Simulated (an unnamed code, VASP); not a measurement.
# One calculation of TlAgS2, two programs

File POSCAR:

```
TlAgS2
1.0
    4.0966363825      0.0000000000      0.0000000000
    0.0000000000      4.0966363825      0.0000000000
    0.0000000000      0.0000000000      5.9417042941
Ag S Tl
1 2 1
Direct
    0.0000000000      0.0000000000      0.0000000000
    0.0000000000      0.5000000000      0.2445828485
    0.5000000000      0.0000000000      0.7554171515
    0.5000000000      0.5000000000      0.5000000000
```

The input INCAR.step1:

```
SYSTEM = TlAgS2
ALGO = Normal
EDIFF = 1E-4
ENCUT = 520
GGA = PE
ISMEAR = -1
LASPH = .TRUE.
LCHARG = .FALSE.
LREAL = .FALSE.
LWAVE = .TRUE.
NBANDS = 26
NELM = 100
PREC = Accurate
SIGMA = 0.02
```

File INCAR.step2:

```
SYSTEM = TlAgS2
ALGO = Normal
EDIFF = 1E-6
ENCUT = 520
ISIF = 2
ISMEAR = -1
ISTART = 1
LASPH = .TRUE.
LCHARG = .FALSE.
LMIXTAU = .TRUE.
LREAL = .FALSE.
LWAVE = .FALSE.
METAGGA = R2SCAN
NBANDS = 26
NELM = 100
PREC = Accurate
SIGMA = 0.02
```

The input KPOINTS:

```
k-points
0
G
  6 6 4
  0 0 0
```

Input for the unnamed code:

```yaml
crystal:
  lattice:
    - [4.0966363825, 0.0, 0.0]
    - [0.0, 4.0966363825, 0.0]
    - [0.0, 0.0, 5.9417042941]
  atoms:
    - { symbol: Ag, position: [0.0, 0.0, 0.0] }
    - { symbol: S, position: [0.0, 0.5, 0.2445828485] }
    - { symbol: Tl, position: [0.5, 0.5, 0.5] }
    - { symbol: S, position: [0.5, 0.0, 0.7554171515] }
kpoints:
  mp_grid: { grid: [6, 6, 4] }
hamiltonian:
  xc: r2scan
scf:
  occupations: { method: fermi_dirac, width: 0.02 }
  n_extra_bands: 5
output:
  forces: true
  stress: true
  eigenvalues: true
```

Alike in both runs: task single point; functional r2SCAN; k mesh 6 × 6 × 4; occupations fermi-dirac, width 0.02 eV; no spin polarisation.

|  | VASP | unnamed code |
| --- | --- | --- |
| version | VASP 6.6.1 | unnamed code |
| potentials or method | VASP PAW PBE potentials, release 64 (Ag, S, Tl_d) | plane waves, PAW |
| plane-wave cutoff (eV) | 520 | 500 |
| valence electrons in the cell | 36 | 44 |

```csv
,VASP,unnamed code,unnamed code less VASP
pressure (GPa),1.7,1.8,+0.12
rms of the force components (eV/Å),0.028,0.024,-0.0045
```

VASP's potentials were made for PBE, not for r2SCAN. VASP's potentials hold 36 valence electrons a cell and the unnamed code's 44, so a difference there can come from the potentials and not from the codes.

Neither program's run includes spin-orbit coupling.

How long it took:

- unnamed code: 10 s of wall time on 2 threads of an Arm Neoverse V1, started by `dft run input.yaml --threads 2 --pin off --max-ram 2764MiB --backend cpu --events-out ev --progress --plain --runs-dir out`.

Each run was timed once on a shared host, so it is rough. A time includes anything else that the run computed. The unnamed code was a development build.
